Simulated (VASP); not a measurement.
# TiSi2 (P1) in VASP: further runs

TiSi2 is run at these levels: PBEsol; tasks: single point.

Program: VASP 6.6.1. These are calculated values, not measurements. Logs are shortened: lines on timing, memory, paths and dates and some standing lists are left out, and cuts for length are marked.

**1. The cell of the first run**

The typed cell holds 24 atoms: a = 4.857 Å, b = 8.370 Å, c = 8.666 Å, α = 90.00°, β = 90.00°, γ = 90.00°.

**2. Single point, PBEsol**

The input, INCAR:

```
SYSTEM = TiSi2
PREC = Accurate
ENCUT = 520
EDIFF = 1E-6
ISMEAR = -1
SIGMA = 0.17
LREAL = Auto
LASPH = .True.
NELM = 100
ALGO = Normal
ISIF = 2
LWAVE = .False.
LCHARG = .True.
GGA = PS
LELF = .True.
LVHAR = .True.
NBANDS = 98
```

The input, KPOINTS:

```
Automatic mesh
0
Gamma
  3 2 2
  0 0 0
```

The input, POSCAR:

```
TiSi2
1.0
    4.8573820000      0.0000000000      0.0000000000
    0.0000000000      8.3700570000      0.0000000000
    0.0000000000      0.0000000000      8.6655880000
Ti Si
8 16
Direct
    0.5126012325      0.5004386470      0.5402056964
    0.7696121079      0.7642122389      0.7701612401
   -0.0157080501     -0.0145399249      0.5107558772
    0.2950354738      0.2579910746      0.7699996815
    0.0016469777      0.4749907916      0.0512948458
    0.2709690117      0.7259687718      0.2677140893
    0.5030075872     -0.0219353345      0.0124630896
    0.7370637105      0.2330211132      0.2627519333
    0.5358647930      0.8218223603      0.5107097176
    0.4588274095      0.1708590515      0.5021701932
    0.2709690117      0.0774427223      0.2521813869
    0.2594195803      0.4124822567      0.3011451733
   -0.0632851194      0.3041556348      0.5620507229
   -0.0082143014      0.6436873727      0.5314930735
    0.7628183248      0.5714656423      0.3114964616
    0.7282935540      0.8683214463      0.2727108651
    0.0370775862      0.8574254632      0.0672083649
    0.0594970706      0.1257219634      0.0059892070
    0.7343461972      0.0907520701      0.7365801374
    0.7686856829      0.4258154992      0.8066157773
    0.4705415386      0.2986718012      0.0268071826
    0.5299356732      0.6349777546      0.0084702850
    0.2340355360      0.6189205163      0.7868710121
    0.1971844092      0.9094083828      0.7740271058
```

Potentials or basis: VASP PAW PBE potentials, release 64 (Ti_sv, Si).

Started as:

```sh
cat potpaw_PBE.64/Ti_sv/POTCAR potpaw_PBE.64/Si/POTCAR > POTCAR
mpirun -np 1 vasp_std > vasp.out
```

OUTCAR:

```text
SYSTEM = TiSi2
   PREC = Accurate
   ENCUT = 520
   EDIFF = 1E-6
   ISMEAR = -1
   LREAL = Auto
   LASPH = .True.
   NELM = 100
   ISIF = 2
   GGA = PS

 ion  position               nearest neighbor table
   1  0.513  0.500  0.540-  15 2.40  12 2.52  14 2.62  13 2.64  20 2.70   9 2.70  23 2.72  10 2.79
                            14 2.80
   2  0.770  0.764  0.770-  24 2.41  14 2.54   9 2.56  23 2.57  22 2.61  19 2.75  20 2.85  23 2.88
                            17 2.99  24 3.03
   3  0.984  0.985  0.511-  19 2.47   9 2.57  24 2.58  16 2.60  13 2.71  11 2.75  10 2.78  14 2.87
                            10 2.99   9 3.01
   4  0.295  0.258  0.770-  21 2.41  13 2.53  10 2.56  19 2.57  18 2.59  20 2.71  20 2.93  24 2.96

   5  0.002  0.475  0.051-  20 2.44  12 2.56  15 2.66  22 2.68  21 2.72  23 2.82  22 2.92  18 2.96
                            21 2.98
   6  0.271  0.726  0.268-  17 2.35  16 2.52   9 2.59  12 2.64  22 2.68  15 2.74  14 2.75  15 2.81
                            16 2.89  11 2.94
   7  0.503  0.978  0.012-  18 2.48  11 2.51  17 2.52  24 2.61  16 2.67  21 2.69  19 2.80  17 2.82
                            22 2.87  18 2.97
   8  0.737  0.233  0.263-  21 2.48  10 2.53  11 2.61  12 2.78  13 2.83  18 2.87  15 2.87  11 2.90
                            12 2.97
   9  0.536  0.822  0.511-  16 2.30   2 2.56   3 2.57   6 2.59  14 2.68   1 2.70  24 2.91  15 2.93
                            10 2.95   3 3.01  14 3.04  19 3.13
  10  0.459  0.171  0.502-  11 2.48  19 2.52   8 2.53   4 2.56  13 2.63   3 2.78   1 2.79  13 2.82
                            12 2.84   9 2.95   3 2.99
  11  0.271  0.077  0.252-  18 2.40  10 2.48   7 2.51   8 2.61  17 2.69   3 2.75  16 2.83  12 2.84
                            21 2.86   8 2.90   6 2.94
  12  0.259  0.412  0.301-   1 2.52   5 2.56   6 2.64  15 2.76  21 2.76   8 2.78  15 2.79  11 2.84
                            10 2.84  13 2.90   8 2.97  14 3.07
  13  0.937  0.304  0.562-  20 2.49   4 2.53  19 2.54  10 2.63   1 2.64   3 2.71  10 2.82   8 2.83
                            14 2.87  12 2.90
  14  0.992  0.644  0.531-  15 2.29  23 2.51   2 2.54   1 2.62   9 2.68   6 2.75   1 2.80   3 2.87
                            13 2.87   9 3.04  12 3.07
  15  0.763  0.571  0.311-  14 2.29   1 2.40  16 2.51   5 2.66   6 2.74  12 2.76  12 2.79   6 2.81
                             8 2.87  22 2.91   9 2.93
  16  0.728  0.868  0.273-   9 2.30  17 2.33  15 2.51   6 2.52   3 2.60   7 2.67  11 2.83   6 2.89

  17  0.037  0.857  0.067-  18 2.31  16 2.33   6 2.35   7 2.52  24 2.69  11 2.69   7 2.82   2 2.99
                            22 3.08  22 3.13
  18  0.059  0.126  0.006-  17 2.31  11 2.40  21 2.47   7 2.48   4 2.59  24 2.79  19 2.83   8 2.87
                             5 2.96   7 2.97
  19  0.734  0.091  0.737-   3 2.47  10 2.52  13 2.54   4 2.57  24 2.73   2 2.75   7 2.80  18 2.83
                            20 2.87  24 3.04   9 3.13
  20  0.769  0.426  0.807-   5 2.44  13 2.49  21 2.62   1 2.70   4 2.71  22 2.73  23 2.78   2 2.85
                            19 2.87   4 2.93  23 3.06
  21  0.471  0.299  0.027-   4 2.41  18 2.47   8 2.48  20 2.62   7 2.69   5 2.72  12 2.76  22 2.83
                            11 2.86   5 2.98
  22  0.530  0.635  0.008-  23 2.40   2 2.61   5 2.68   6 2.68  20 2.73  21 2.83   7 2.87  15 2.91
                             5 2.92  17 3.08  17 3.13
  23  0.234  0.619  0.787-  22 2.40  24 2.44  14 2.51   2 2.57   1 2.72  20 2.78   5 2.82   2 2.88
                            20 3.06
  24  0.197  0.909  0.774-   2 2.41  23 2.44   3 2.58   7 2.61  17 2.69  19 2.73  18 2.79   9 2.91
                             4 2.96   2 3.03  19 3.04

  LATTYP: Found a simple orthorhombic cell.
 ALAT       =     4.8573820000
 B/A-ratio  =     1.7231621890
 C/A-ratio  =     1.7840038111

  Lattice vectors:

 A1 = (   4.8573820000,   0.0000000000,   0.0000000000)
 A2 = (   0.0000000000,   8.3700570000,   0.0000000000)
 A3 = (   0.0000000000,   0.0000000000,   8.6655880000)

Analysis of symmetry for initial positions (statically):
=====================================================================
 Subroutine PRICEL returns:
 Original cell was already a primitive cell.

 Routine SETGRP: Setting up the symmetry group for a
 simple orthorhombic supercell.

 Subroutine GETGRP returns: Found  1 space group operations
 (whereof  1 operations were pure point group operations)
 out of a pool of  8 trial point group operations.

The static configuration has the point symmetry C_1 .

Analysis of symmetry for dynamics (positions and initial velocities):
=====================================================================
 Subroutine PRICEL returns:
 Original cell was already a primitive cell.

 Routine SETGRP: Setting up the symmetry group for a
 simple orthorhombic supercell.

 Subroutine GETGRP returns: Found  1 space group operations
 (whereof  1 operations were pure point group operations)
 out of a pool of  8 trial point group operations.

The dynamic configuration has the point symmetry C_1 .

 Subroutine INISYM returns: Found  1 space group operations
 (whereof  1 operations are pure point group operations),
 and found     1 'primitive' translations

----------------------------------------------------------------------------------------

                                     Primitive cell

  volume of cell :     352.3130

  direct lattice vectors                    reciprocal lattice vectors
     4.857382000  0.000000000  0.000000000     0.205872217  0.000000000  0.000000000
     0.000000000  8.370057000  0.000000000     0.000000000  0.119473499  0.000000000
     0.000000000  0.000000000  8.665588000     0.000000000  0.000000000  0.115398978

  length of vectors
     4.857382000  8.370057000  8.665588000     0.205872217  0.119473499  0.115398978

  position of ions in fractional coordinates (direct lattice)
     0.512601233  0.500438647  0.540205696
     0.769612108  0.764212239  0.770161240
     0.984291950  0.985460075  0.510755877
     0.295035474  0.257991075  0.769999682
     0.001646978  0.474990792  0.051294846
     0.270969012  0.725968772  0.267714089
[... 16 lines left out ...]
     0.234035536  0.618920516  0.786871012
     0.197184409  0.909408383  0.774027106

  ion indices of the primitive-cell ions
   primitive index   ion index
                 1           1
                 2           2
                 3           3
                 4           4
                 5           5
                 6           6
[... 16 lines left out ...]
                23          23
                24          24

----------------------------------------------------------------------------------------

 KPOINTS: Automatic mesh

Automatic generation of k-mesh.
 Grid dimensions read from file:
 generate k-points for:    3    2    2

 Generating k-lattice:

  Cartesian coordinates                     Fractional coordinates (reciprocal lattice)
     0.068624072  0.000000000  0.000000000     0.333333333  0.000000000  0.000000000
     0.000000000  0.059736750  0.000000000     0.000000000  0.500000000  0.000000000
     0.000000000  0.000000000  0.057699489     0.000000000  0.000000000  0.500000000

  Length of vectors
     0.068624072  0.059736750  0.057699489

  Shift w.r.t. Gamma in fractional coordinates (k-lattice)
     0.000000000  0.000000000  0.000000000

 Subroutine IBZKPT returns following result:
 ===========================================

 Found      8 irreducible k-points:

 Following reciprocal coordinates:
            Coordinates               Weight
  0.000000  0.000000  0.000000      1.000000
  0.333333  0.000000  0.000000      2.000000
  0.000000  0.500000  0.000000      1.000000
  0.333333  0.500000  0.000000      2.000000
  0.000000  0.000000  0.500000      1.000000
  0.333333  0.000000  0.500000      2.000000
  0.000000  0.500000  0.500000      1.000000
  0.333333  0.500000  0.500000      2.000000
   k-points           NKPTS =      8   k-points in BZ     NKDIM =      8   number of bands    NBANDS=     98
   number of dos      NEDOS =    301   number of ions     NIONS =     24
   total plane-waves  NPLWV = 147456
   dimension x,y,z NGX =    36 NGY =   64 NGZ =   64
   dimension x,y,z NGXF=    72 NGYF=  128 NGZF=  128
   ions per type =               8  16
   NGX,Y,Z   is equivalent  to a cutoff of  12.32, 12.71, 12.28 a.u.
   NGXF,Y,Z  is equivalent  to a cutoff of  24.64, 25.42, 24.56 a.u.
 SYSTEM =  TiSi2
   PREC   = accura    normal or accurate (medium, high low for compatibility)
   ISTART =      0    job   : 0-new  1-cont  2-samecut
   ICHARG =      2    charge: 1-file 2-atom 10-const
   ISPIN  =      1    spin polarized calculation?
   LNONCOLLINEAR =      F non collinear calculations
   LSORBIT =      F    spin-orbit coupling
   LASPH  =      T    aspherical Exc in radial PAW
   ENCUT  =  520.0 eV  38.22 Ry    6.18 a.u.   9.03 15.56 16.11*2*pi/ulx,y,z
   NELM   =    100;   NELMIN=  2; NELMDL= -5     # of ELM steps
   EDIFF  = 0.1E-05   stopping-criterion for ELM
   LREAL  =      T    real-space projection
   EDIFFG = 0.1E-04   stopping-criterion for IOM
   NSW    =      0    number of steps for IOM
   IBRION =     -1    ionic relax: 0-MD 1-quasi-New 2-CG
   NFREE  =      0    steps in history (QN), initial steepest desc. (CG)
   ISIF   =      2    stress and relaxation
   ISYM   =      2    0-nonsym 1-usesym 2-fastsym
   POTIM  = 0.5000    time-step for ionic-motion
   TEBEG  =    0.0;   TEEND  =   0.0 temperature during run
   PSTRESS=    0.0 pullay stress
   NELECT =     160.0000    total number of electrons
   NUPDOWN=      -1.0000    fix difference up-down
   EMIN   =  10.00;   EMAX   =-10.00  energy-range for DOS
   EFERMI =   0.00;   METHOD = LEGACY
   ISMEAR =    -1;   SIGMA  =   0.17  broadening in eV -4-tet -1-fermi 0-gaus
   EFERMI_NEDOS =   21; number of points for ismear=-14 and -15
   IALGO  =     38    algorithm
   IMIX   =      4    mixing-type and parameters
     AMIX     =   0.40;   BMIX     =  1.00
     AMIX_MAG =   1.60;   BMIX_MAG =  1.00
  volume/ion in A,a.u.               =      14.68        99.06
  Fermi-wavevector in a.u.,A,eV,Ry     =   1.258361  2.377958 21.544451  1.583472
  Thomas-Fermi vector in A             =   2.391974
   LORBIT       =      0    0 simple, 1 ext, 2 COOP (PROOUT), +10 PAW based schemes
   GGA     = PS    functional components
   LHFCALC =     F    Hartree Fock is set to
   AEXX    =    0.0000 exact exchange contribution
   IVDW    =     0    specifies the selected vdW correction
   LEPSILON=     F    determine dielectric tensor
   LRPA    =     F    only Hartree local field effects (RPA)
 non-spin polarized calculation
  energy-cutoff  :      520.00
  volume of cell :      352.31
 maximum number of plane-waves:      9506
   NGX = 19   NGY = 31   NGZ = 33

 number of electron     159.9999983 magnetization

 Free energy of the ion-electron system (eV)
  ---------------------------------------------------
  ext. energy  EPLUGINS =         0.00000000
  ---------------------------------------------------
  free energy    TOTEN  =      -169.39492463 eV

  energy without entropy =     -168.29127311  energy(sigma->0) =     -168.84309887

 E-fermi :   9.5607     XC(G=0): -11.5728

 val. band max:        9.5595619568   @ k =   0.3333   0.5000   0.5000
 cond. band min:       9.6074243686   @ k =   0.3333   0.0000   0.0000
 fundamental gap:      0.0478624118
 Fermi energy:         9.5607306917

 k-point     1 :       0.0000    0.0000    0.0000
  band No.  band energies     occupation
      1     -46.7510      2.00000
      2     -46.7209      2.00000
      3     -46.6298      2.00000
      4     -46.6263      2.00000
      5     -46.6171      2.00000
      6     -46.5755      2.00000
[... 749 lines left out ...]
     91      11.3064      0.00007
     92      11.4782      0.00003
 [bands above 92 left out]

------------------------ aborting loop because EDIFF is reached ----------------------------------------

  FORCE on cell =-STRESS in cart. coord.  units (eV):
  Direction    XX          YY          ZZ          XY          YZ          ZX
  --------------------------------------------------------------------------------------
  -------------------------------------------------------------------------------------
  Total       -1.8161892     -6.9524793     -4.0702900      1.1503397     -0.4277076      4.8303415
  in kB       -8.2592948    -31.6170668    -18.5100344      5.2312803     -1.9450413     21.9664412
  external PRESSURE =     -19.4621320 kB  Pullay stress =       0.0000000 kB

 VOLUME and BASIS-vectors are now :
 -----------------------------------------------------------------------------
  energy-cutoff  :      520.00
  volume of cell :      352.31
      direct lattice vectors                 reciprocal lattice vectors
     4.857382000  0.000000000  0.000000000     0.205872217  0.000000000  0.000000000
     0.000000000  8.370057000  0.000000000     0.000000000  0.119473499  0.000000000
     0.000000000  0.000000000  8.665588000     0.000000000  0.000000000  0.115398978

 POSITION                                       TOTAL-FORCE (eV/Angst)
 -----------------------------------------------------------------------------------
      2.48990      4.18870      4.68120        -0.928769     -0.739079      0.989700
      3.73830      6.39650      6.67390        -1.848159     -0.968661      0.323357
      4.78108      8.24836      4.42600         1.302552      0.265405     -0.543126
      1.43310      2.15940      6.67250        -1.764299     -0.579391     -0.126007
      0.00800      3.97570      0.44450         0.829539      0.686823     -0.379112
      1.31620      6.07640      2.31990        -0.288395     -0.314747      1.564037
[... 16 lines left out ...]
      1.13680      5.18040      6.81870         0.600992     -1.378207     -0.298942
      0.95780      7.61180      6.70740         1.920205      0.943362     -0.071079
 -----------------------------------------------------------------------------------
    total drift:                                0.016659     -0.012978      0.022715

  FREE ENERGIE OF THE ION-ELECTRON SYSTEM (eV)
  ---------------------------------------------------
  free  energy   TOTEN  =      -169.3949246347 eV

  energy  without entropy=     -168.2912731135  energy(sigma->0) =     -168.84309887
```

It took 4.4 min on 1 thread of Intel Xeon 6975P-C (Granite Rapids), shared host; peak memory 0.45 GiB.

Results:

```
Free energy            : -169.3949 eV
Pressure               : -1.9 GPa
Largest force          : 3.265 eV/Å
Band gap on the k mesh : zero (bands 80 and 81 overlap by 0.65 eV)
```

Forces on the atoms (eV/Å):
```
Ti  -0.929 -0.739  0.990
Ti  -1.848 -0.969  0.323
Ti   1.303  0.265 -0.543
Ti  -1.764 -0.579 -0.126
Ti   0.830  0.687 -0.379
Ti  -0.288 -0.315  1.564
Ti   2.082  0.018  0.026
Ti   1.792  0.088  0.847
Si  -1.678  0.219  1.220
Si   0.010 -0.170  0.322
Si  -0.588 -0.264  1.347
Si  -0.321 -0.621 -0.468
Si   0.595  0.498 -1.494
Si   1.290  0.358  0.475
Si  -0.048 -0.665 -2.641
Si   0.614  1.211 -0.524
Si  -1.379 -1.389 -2.614
Si  -2.495  1.935 -0.660
Si  -0.072 -0.562  1.689
Si  -0.593 -0.228 -1.017
Si   1.320  1.224  0.834
Si  -0.353  0.431  1.196
Si   0.601 -1.378 -0.299
Si   1.920  0.943 -0.071
```

Stress tensor (GPa, compression positive):
```
-0.83  0.52  2.20
 0.52 -3.16 -0.19
 2.20 -0.19 -1.85
```

Levels at points of the mesh, in eV from the Fermi level:
```csv
k point,band 77,band 78,band 79,band 80,band 81,band 82,band 83,band 84,band 85,band 86
"(0.00, 0.00, 0.00)",-0.80,-0.65,-0.52,-0.47,-0.32,0.37,0.53,0.71,0.98,1.13
"(0.00, 0.50, 0.00)",-0.83,-0.71,-0.49,-0.45,-0.19,-0.05,0.40,0.46,0.64,0.95
"(0.00, 0.00, 0.50)",-0.70,-0.67,-0.57,-0.53,-0.38,-0.29,0.62,0.87,0.98,1.08
"(0.00, 0.50, 0.50)",-0.80,-0.71,-0.49,-0.40,-0.39,-0.21,-0.14,-0.03,0.81,0.85
```

Caveat: the k points lie up to 0.43 Å⁻¹ apart, too coarse for converged energies and pressures of a metal; the PAW data sets were made with another functional, which shifts forces and pressure a little.

[end of part 1 of 2]

The gap in the log of VASP goes by the Fermi energy; the results here count the filled bands.